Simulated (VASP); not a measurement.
Wanted: the native input for a VASP 6.6.1 run.

- Task: single point
- Functional: RPBE
- Potentials or basis: VASP PAW PBE potentials, release 64 (Gd)
- Cutoff: 520 eV
- k mesh: 13 × 13 × 7
- Occupations: fermi-dirac, width 0.05 eV
- Spin: collinear spin, ferromagnetic start
- Starting moments: [7.4, 7.4] μB
- Dipole correction: no
- Further INCAR settings: ALGO = Normal; EDIFF = 1e-06; NBANDS = 29

The structure of Gd lies in POSCAR:

```
Gd
1.0
    3.7579163591      0.0000000000      0.0000000000
   -1.8789581795      3.2544510323      0.0000000000
    0.0000000000      0.0000000000      6.0220792015
Gd
2
Direct
    0.3333333333      0.6666666667      0.2500000000
    0.6666666667      0.3333333333      0.7500000000
```

One way to write it, as run:

INCAR

```
PREC = Accurate
ENCUT = 520
EDIFF = 1E-6
ISMEAR = -1
SIGMA = 0.05
LREAL = F
LASPH = T
NELM = 150
ALGO = Normal
ISIF = 2
LWAVE = F
LCHARG = F
ISPIN = 2
MAGMOM = 7.4 7.4
LORBIT = 11
LMAXMIX = 6
GGA = RP
NBANDS = 29
```

KPOINTS

```
Automatic mesh
0
Gamma
  13 13 7
```

Potentials or basis: VASP PAW PBE potentials, release 64 (Gd).

The run is started by

```bash
$ cat potpaw_PBE.64/Gd/POTCAR > POTCAR
$ mpirun -np 1 vasp_std > vasp.out
```

Results of the run:

```yaml
Pressure: -1.2 GPa
Net_moment: 15.45 μB per cell
Site_moments: Gd +6.99 μB
Valence_electrons_inside_the_program's_atomic_spheres: Gd 15.16
```

Caveat: the PAW data sets were made with another functional, which shifts forces and pressure a little.

It took 13 min on 1 thread of Intel(R) Xeon(R) Processor (Emerald Rapids), on a shared host, peak memory 0.42 GiB.
